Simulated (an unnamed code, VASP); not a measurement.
**One calculation of I, two programs**

```
CELL_PARAMETERS angstrom
7.91545 0.00000 0.00000
-3.95772 6.85498 0.00000
0.00000 0.00000 2.92322
ATOMIC_POSITIONS crystal
I 0.00000 0.00000 0.00000
I 0.33333 0.66667 0.50000
I 0.66667 0.33333 0.50000
```

Alike in both runs: functional PBE; k mesh 9 × 9 × 16; occupations gaussian, width 0.1 eV; no spin polarisation.

The unnamed code relaxed the structure, and its values are those at the end. VASP's run is a single point on that final structure, the one shown.

```csv
,VASP,unnamed code
version,VASP 6.6.1,unnamed code
potentials or method,"VASP PAW PBE potentials, release 64 (I)","scalar-relativistic, plane waves, PAW"
plane-wave cutoff (eV),520,420
valence electrons in the cell,21,51
```

```tsv
	VASP	unnamed code	unnamed code less VASP
gap on the k mesh at the Fermi level (eV)	none	none	-
pressure (GPa)	0.0	0.0	+0.05
```

A gap of «none» marks a metal or a gap that the smearing closes. With one functional, cell and mesh, what is left measures potentials, basis and numerics. VASP's potentials hold 21 valence electrons a cell and the unnamed code's 51, so a difference there can come from the potentials and not from the codes.

Spin-orbit coupling is off throughout.
